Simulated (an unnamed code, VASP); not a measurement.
**B in VASP and in the unnamed code**

```
CELL_PARAMETERS angstrom
4.04290 -1.40682 0.14197
4.04290 1.40682 0.14197
-0.06609 0.00000 1.88212
ATOMIC_POSITIONS crystal
B 0.18344 0.18344 0.50001
B 0.81656 0.81656 0.49999
B 0.00000 0.00000 0.00000
```

Alike in both runs: functional PBE; k mesh 22 × 22 × 22; occupations gaussian, width 0.1 eV; no spin polarisation.

The unnamed code relaxed the structure, and its values are those at the end. VASP's run is a single point on that final structure, the one shown.

```csv
,VASP,unnamed code
version,VASP 6.6.1,unnamed code
potentials or method,"VASP PAW PBE potentials, release 64 (B)","scalar-relativistic, plane waves, PAW"
plane-wave cutoff (eV),520,420
valence electrons in the cell,9,9
```

```tsv
	VASP	unnamed code	unnamed code less VASP
gap on the k mesh at the Fermi level (eV)	none	none	-
pressure (GPa)	0.0	0.0	+0.01
```

A gap of «none» marks a metal or a gap that the smearing closes.

Run times:

- unnamed code: 31 min of wall time on 1 thread of an Intel Xeon at 2.5 GHz (Skylake/Cascade Lake), started by `dft run input.yaml --threads 1 --pin off --max-ram 2560MiB --backend cpu --events-out ev --progress --plain --runs-dir out`.

Each time is that of a single run on a shared host, so it is rough. The unnamed code's time covers its whole relaxation, of 18 steps. The unnamed code was a development build. These times show the scale of the cost.
